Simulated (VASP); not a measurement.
Write the native input for VASP 6.6.1 that does the following.

```
Task                   : single point
Functional             : PBE
Potentials or basis    : VASP PAW PBE potentials, release 64 (Pb_d, H)
Cutoff                 : 520 eV
k mesh                 : 3 × 3 × 4
Occupations            : gaussian, width 0.1 eV
Spin                   : no spin polarisation
Dipole correction      : no
Further INCAR settings : ALGO = Normal; EDIFF = 1e-06; NBANDS = 66
```

The structure of HPb8 lies in POSCAR:

```
HPb8
1.0
    7.4077718262      0.0000000001      0.0000000000
   -3.7038859132      6.4153185869      0.0000000000
    0.0000000000      0.0000000000      5.4875276102
Pb H
8 1
Direct
    0.1681723327      0.3363446654      0.2509622434
    0.1681723327      0.8318276673      0.2509622434
    0.6666666667      0.3333333333      0.2375740674
    0.6636553346      0.8318276673      0.2509622434
    0.3363446654      0.1681723327      0.7490377566
    0.3333333333      0.6666666667      0.7624259326
    0.8318276673      0.1681723327      0.7490377566
    0.8318276673      0.6636553346      0.7490377566
    0.0000000000      0.0000000000      0.0000000000
```

One way to write it, as run:

INCAR

```
SYSTEM = HPb8
PREC = Accurate
ENCUT = 520
EDIFF = 1E-6
ISMEAR = 0
SIGMA = 0.1
LREAL = .False.
LASPH = .True.
NELM = 60
ALGO = Normal
ISIF = 2
LWAVE = .False.
LCHARG = .False.
GGA = PE
NBANDS = 66
```

KPOINTS

```
regular mesh
0
Gamma
  3 3 4
  0 0 0
```

Potentials or basis: VASP PAW PBE potentials, release 64 (Pb_d, H).

Command:

```console
$ cat potpaw_PBE.64/Pb_d/POTCAR potpaw_PBE.64/H/POTCAR > POTCAR
$ mpirun -np 1 vasp_std > vasp.out
```

Results of the run:

The pressure is -0.1 GPa. The largest force is 0.022 eV/Å. The band gap on the k mesh is zero (an odd number of electrons rules out a gap without spin polarisation).

Caveat: spin-orbit coupling is left out, which moves the levels of the heavy elements.

Run time: 2.1 min on 1 thread of AMD EPYC 9R45 96-Core Processor (Zen 5), with other jobs on the host, peak memory 0.37 GiB.
